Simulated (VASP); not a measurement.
# Zr (P6_3/mmc) in VASP: single point with PBE+D3(BJ)

Aim: the single point of Zr with PBE+D3(BJ).

Everything below comes from runs of VASP 6.6.1. Logs are shortened: lines on timing, memory, paths and dates and some standing lists are left out, and cuts for length are marked.

## (1) The cell of the first run

It takes space group P6_3/mmc (No. 194, hexagonal). The conventional cell has a = 3.232 Å, b = 3.232 Å, c = 5.147 Å, α = 90.00°, β = 90.00°, γ = 120.00°. Zr (site symmetry -6m2) has 12 Zr at 3.18 to 3.23 Å within 4.2 Å.

## (2) Single point, PBE+D3(BJ)

INCAR

```
SYSTEM = Zr
PREC = Accurate ; ENCUT = 500
EDIFF = 1E-6 ; ISMEAR = 0
SIGMA = 0.1 ; LREAL = .FALSE.
LASPH = .TRUE. ; NELM = 120
ALGO = Normal ; ISIF = 2
LWAVE = .FALSE. ; LCHARG = .FALSE.
GGA = PE ; IVDW = 12
NBANDS = 19 ; GGA_COMPAT = .FALSE.
```

KPOINTS

```
regular mesh
0
G
  8 8 5
  0 0 0
```

POSCAR

```
Zr
1.0
    3.2320000000      0.0000000000      0.0000000000
   -1.6160000000      2.7989941000      0.0000000000
    0.0000000000      0.0000000000      5.1470000000
Zr
2
Direct
    0.3333333300      0.6666666700      0.2500000000
    0.6666666700      0.3333333300      0.7500000000
```

Potentials or basis: VASP PAW PBE potentials, release 64 (Zr_sv).

Launch:

```sh
$ cat potpaw_PBE.64/Zr_sv/POTCAR > POTCAR
$ mpirun -np 1 vasp_std > vasp.out
```

OUTCAR:

```text
SYSTEM = Zr
   PREC = Accurate
   ENCUT = 500
   EDIFF = 1E-6
   ISMEAR = 0
   LREAL = .FALSE.
   LASPH = .TRUE.
   NELM = 120
   ISIF = 2
   GGA = PE
   IVDW = 12
 IVDW          = 12

 ion  position               nearest neighbor table
   1  0.333  0.667  0.250-   2 3.18   2 3.18   2 3.18   2 3.18   2 3.18   2 3.18
   2  0.667  0.333  0.750-   1 3.18   1 3.18   1 3.18   1 3.18   1 3.18   1 3.18

  LATTYP: Found a hexagonal cell.
 ALAT       =     3.2320000000
 C/A-ratio  =     1.5925123762

  Lattice vectors:

 A1 = (   3.2320000000,   0.0000000000,   0.0000000000)
 A2 = (  -1.6160000000,   2.7989941000,   0.0000000000)
 A3 = (   0.0000000000,   0.0000000000,   5.1470000000)

Analysis of symmetry for initial positions (statically):
=====================================================================
 Subroutine PRICEL returns:
 Original cell was already a primitive cell.

 Routine SETGRP: Setting up the symmetry group for a
 hexagonal supercell.

 Subroutine GETGRP returns: Found 24 space group operations
 (whereof 12 operations were pure point group operations)
 out of a pool of 24 trial point group operations.

The static configuration has the point symmetry D_3d.
 The point group associated with its full space group is D_6h.

Analysis of symmetry for dynamics (positions and initial velocities):
=====================================================================
 Subroutine PRICEL returns:
 Original cell was already a primitive cell.

 Routine SETGRP: Setting up the symmetry group for a
 hexagonal supercell.

 Subroutine GETGRP returns: Found 24 space group operations
 (whereof 12 operations were pure point group operations)
 out of a pool of 24 trial point group operations.

The dynamic configuration has the point symmetry D_3d.
 The point group associated with its full space group is D_6h.

 Subroutine INISYM returns: Found 24 space group operations
 (whereof 12 operations are pure point group operations),
 and found     1 'primitive' translations

----------------------------------------------------------------------------------------

                                     Primitive cell

  volume of cell :      46.5616

  direct lattice vectors                    reciprocal lattice vectors
     3.232000000  0.000000000  0.000000000     0.309405941  0.178635603  0.000000000
    -1.616000000  2.798994100  0.000000000     0.000000000  0.357271207  0.000000000
     0.000000000  0.000000000  5.147000000     0.000000000  0.000000000  0.194287935

  length of vectors
     3.232000000  3.231999996  5.147000000     0.357271206  0.357271207  0.194287935

  position of ions in fractional coordinates (direct lattice)
     0.333333330  0.666666670  0.250000000
     0.666666670  0.333333330  0.750000000

  ion indices of the primitive-cell ions
   primitive index   ion index
                 1           1
                 2           2

----------------------------------------------------------------------------------------

 KPOINTS: regular mesh

Automatic generation of k-mesh.
 Grid dimensions read from file:
 generate k-points for:    8    8    5

 Generating k-lattice:

  Cartesian coordinates                     Fractional coordinates (reciprocal lattice)
     0.038675743  0.022329450  0.000000000     0.125000000  0.000000000  0.000000000
     0.000000000  0.044658901  0.000000000     0.000000000  0.125000000  0.000000000
     0.000000000  0.000000000  0.038857587     0.000000000  0.000000000  0.200000000

  Length of vectors
     0.044658901  0.044658901  0.038857587

  Shift w.r.t. Gamma in fractional coordinates (k-lattice)
     0.000000000  0.000000000  0.000000000

 Subroutine IBZKPT returns following result:
 ===========================================

 Found     30 irreducible k-points:

 Following reciprocal coordinates:
            Coordinates               Weight
  0.000000  0.000000  0.000000      1.000000
  0.125000  0.000000  0.000000      6.000000
  0.250000  0.000000  0.000000      6.000000
  0.375000  0.000000  0.000000      6.000000
  0.500000  0.000000  0.000000      3.000000
  0.125000  0.125000  0.000000      6.000000
[... 16 lines left out ...]
  0.250000  0.000000  0.400000     12.000000
  0.375000  0.000000  0.400000     12.000000
 [... further k-points ...]
   k-points           NKPTS =     30   k-points in BZ     NKDIM =     30   number of bands    NBANDS=     19
   number of dos      NEDOS =    301   number of ions     NIONS =      2
   total plane-waves  NPLWV =  23040
   dimension x,y,z NGX =    24 NGY =   24 NGZ =   40
   dimension x,y,z NGXF=    48 NGYF=   48 NGZF=   80
   ions per type =               2
   NGX,Y,Z   is equivalent  to a cutoff of  12.34, 12.34, 12.92 a.u.
   NGXF,Y,Z  is equivalent  to a cutoff of  24.69, 24.69, 25.84 a.u.
 SYSTEM =  Zr
   PREC   = accura    normal or accurate (medium, high low for compatibility)
   ISTART =      0    job   : 0-new  1-cont  2-samecut
   ICHARG =      2    charge: 1-file 2-atom 10-const
   ISPIN  =      1    spin polarized calculation?
   LNONCOLLINEAR =      F non collinear calculations
   LSORBIT =      F    spin-orbit coupling
   LASPH  =      T    aspherical Exc in radial PAW
   ENCUT  =  500.0 eV  36.75 Ry    6.06 a.u.   5.89  5.89  9.38*2*pi/ulx,y,z
   NELM   =    120;   NELMIN=  2; NELMDL= -5     # of ELM steps
   EDIFF  = 0.1E-05   stopping-criterion for ELM
   LREAL  =      F    real-space projection
   EDIFFG = 0.1E-04   stopping-criterion for IOM
   NSW    =      0    number of steps for IOM
   IBRION =     -1    ionic relax: 0-MD 1-quasi-New 2-CG
   NFREE  =      0    steps in history (QN), initial steepest desc. (CG)
   ISIF   =      2    stress and relaxation
   ISYM   =      2    0-nonsym 1-usesym 2-fastsym
   POTIM  = 0.5000    time-step for ionic-motion
   TEBEG  =    0.0;   TEEND  =   0.0 temperature during run
   PSTRESS=    0.0 pullay stress
   NELECT =      24.0000    total number of electrons
   NUPDOWN=      -1.0000    fix difference up-down
   EMIN   =  10.00;   EMAX   =-10.00  energy-range for DOS
   EFERMI =   0.00;   METHOD = LEGACY
   ISMEAR =     0;   SIGMA  =   0.10  broadening in eV -4-tet -1-fermi 0-gaus
   EFERMI_NEDOS =   21; number of points for ismear=-14 and -15
   IALGO  =     38    algorithm
   IMIX   =      4    mixing-type and parameters
     AMIX     =   0.40;   BMIX     =  1.00
     AMIX_MAG =   1.60;   BMIX_MAG =  1.00
  volume/ion in A,a.u.               =      23.28       157.11
  Fermi-wavevector in a.u.,A,eV,Ry     =   1.312611  2.480475 23.442130  1.722948
  Thomas-Fermi vector in A             =   2.442991
   LORBIT       =      0    0 simple, 1 ext, 2 COOP (PROOUT), +10 PAW based schemes
   GGA     = PE    functional components
   LHFCALC =     F    Hartree Fock is set to
   AEXX    =    0.0000 exact exchange contribution
   IVDW    =    12    specifies the selected vdW correction
   LEPSILON=     F    determine dielectric tensor
   LRPA    =     F    only Hartree local field effects (RPA)
 non-spin polarized calculation
 Gauss-broadening in eV      SIGMA  =   0.10
  energy-cutoff  :      500.00
  volume of cell :       46.56
 maximum number of plane-waves:      1195
 NGX is ok and might be reduce to    24

 number of electron      24.0000000 magnetization

 Free energy of the ion-electron system (eV)
  ---------------------------------------------------
  ext. energy  EPLUGINS =         0.00000000
  ---------------------------------------------------
  free energy    TOTEN  =       -17.04341917 eV

  energy without entropy =      -17.03291542  energy(sigma->0) =      -17.03816730

 E-fermi :   9.0344     XC(G=0): -11.0824

 val. band max:        9.0183180153   @ k =   0.0000   0.0000   0.4000
 cond. band min:       9.0930628719   @ k =   0.2500   0.1250   0.4000
 fundamental gap:      0.0747448566
 Fermi energy:         9.0343920977

 k-point     1 :       0.0000    0.0000    0.0000
  band No.  band energies     occupation
      1     -39.8470      2.00000
      2     -39.6926      2.00000
      3     -18.3670      2.00000
      4     -17.5016      2.00000
      5     -17.5016      2.00000
      6     -17.3605      2.00000
[... 11 lines left out ...]
     18      11.1299      0.00000
     19      13.4251      0.00000

 k-point     2 :       0.1250    0.0000    0.0000
  band No.  band energies     occupation
      1     -39.8297      2.00000
      2     -39.6856      2.00000
      3     -18.3200      2.00000
      4     -17.6037      2.00000
      5     -17.5348      2.00000
      6     -17.4653      2.00000
[... 11 lines left out ...]
     18      10.9233      0.00000
     19      13.6721      0.00000

 k-point     3 :       0.2500    0.0000    0.0000
  band No.  band energies     occupation
      1     -39.7858      2.00000
      2     -39.6705      2.00000
      3     -18.1933      2.00000
      4     -17.8499      2.00000
      5     -17.7062      2.00000
      6     -17.6102      2.00000
[... 11 lines left out ...]
     18      11.9667      0.00000
     19      14.0359      0.00000

 k-point     4 :       0.3750    0.0000    0.0000
  band No.  band energies     occupation
      1     -39.7362      2.00000
      2     -39.6606      2.00000
      3     -18.0939      2.00000
      4     -18.0310      2.00000
      5     -17.9319      2.00000
      6     -17.6812      2.00000
[... 407 lines left out ...]
     18      12.5086      0.00000
     19      13.2547      0.00000

 k-point    23 :       0.2500    0.0000    0.4000
  band No.  band energies     occupation
      1     -39.7463      2.00000
      2     -39.7106      2.00000
      3     -18.0762      2.00000
      4     -17.9345      2.00000
      5     -17.6576      2.00000
      6     -17.5421      2.00000
[... 11 lines left out ...]
     18      12.7097      0.00000
     19      13.2685      0.00000

 k-point    24 :       0.3750    0.0000    0.4000
  band No.  band energies     occupation
      1     -39.7102      2.00000
      2     -39.6868      2.00000
      3     -18.2102      2.00000
      4     -18.1378      2.00000
      5     -17.6809      2.00000
      6     -17.6027      2.00000
[... 11 lines left out ...]
     18      13.3619      0.00000
     19      13.7063      0.00000

 [... further k-points ...]

------------------------ aborting loop because EDIFF is reached ----------------------------------------

 Edisp (eV)   -1.05655

 E8    (eV) :    -0.5424

  FORCE on cell =-STRESS in cart. coord.  units (eV):
  Direction    XX          YY          ZZ          XY          YZ          ZX
  --------------------------------------------------------------------------------------
  -------------------------------------------------------------------------------------
  Total      -1.03483    -1.03483    -0.70556     0.00000    -0.00000     0.00000
  in kB     -35.60847   -35.60847   -24.27821     0.00000    -0.00000     0.00000
  external pressure =      -31.83 kB  Pullay stress =        0.00 kB

 VOLUME and BASIS-vectors are now :
 -----------------------------------------------------------------------------
  energy-cutoff  :      500.00
  volume of cell :       46.56
      direct lattice vectors                 reciprocal lattice vectors
     3.232000000  0.000000000  0.000000000     0.309405941  0.178635603  0.000000000
    -1.616000000  2.798994100  0.000000000     0.000000000  0.357271207  0.000000000
     0.000000000  0.000000000  5.147000000     0.000000000  0.000000000  0.194287935

 POSITION                                       TOTAL-FORCE (eV/Angst)
 -----------------------------------------------------------------------------------
     -0.00000      1.86600      1.28675        -0.000000      0.000000      0.000000
      1.61600      0.93300      3.86025         0.000000     -0.000000      0.000000
 -----------------------------------------------------------------------------------
    total drift:                               -0.000010      0.000006     -0.000000

  FREE ENERGIE OF THE ION-ELECTRON SYSTEM (eV)
  ---------------------------------------------------
  free  energy   TOTEN  =       -18.0999683512 eV

  energy  without entropy=      -18.0894646004  energy(sigma->0) =      -18.09471648
```

Run time: 21 s. Hardware: 1 thread of Intel Xeon 8481C, shared host; peak memory 0.17 GiB.

Results:

* Free energy: -18.1000 eV
* Pressure: -3.2 GPa
* Band gap on the k mesh: zero (bands 12 and 13 overlap by 1.12 eV)
* Dispersion energy per atom: -0.528 eV

Caveat: three body term missing; the cell stands under tension.

The gap in the log of VASP goes by the Fermi energy; the results here count the filled bands.